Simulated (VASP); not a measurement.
Here is a VASP 6.6.1 calculation.

INCAR

```
PREC = Accurate
ENCUT = 520
EDIFF = 1E-6
ISMEAR = -1
SIGMA = 0.05
LREAL = False
LASPH = True
NELM = 80
ALGO = Normal
ISIF = 2
LWAVE = False
LCHARG = True
LELF = True
LVHAR = True
NBANDS = 11
```

File KPOINTS:

```
Automatic mesh
0
Gamma
  14 14 14
```

File POSCAR:

```
Ba
1.0
   -1.9306576916      1.9306576916      1.9306576916
    1.9306576916     -1.9306576916      1.9306576916
    1.9306576916      1.9306576916     -1.9306576916
Ba
1
Direct
    0.0000000000      0.0000000000      0.0000000000
```

Potentials or basis: VASP PAW LDA potentials, release 64 (Ba_sv).

Command:

```console
$ cat potpaw_LDA.64/Ba_sv/POTCAR > POTCAR
$ mpirun -np 1 vasp_std > vasp.out
```

Problem. Estimate the pressure.

Solution. 17.6 GPa.

Problem. Estimate the band gap on the k mesh.

Solution. Zero (bands 5 and 6 overlap by 4.27 eV).

Caveat: the cell stands under pressure; spin-orbit coupling is left out, which moves the levels of the heavy elements.

The LDA single point behind this took 20 s of wall time on one MPI rank of AMD EPYC 9R45 (Zen 5). The host was shared with other jobs.
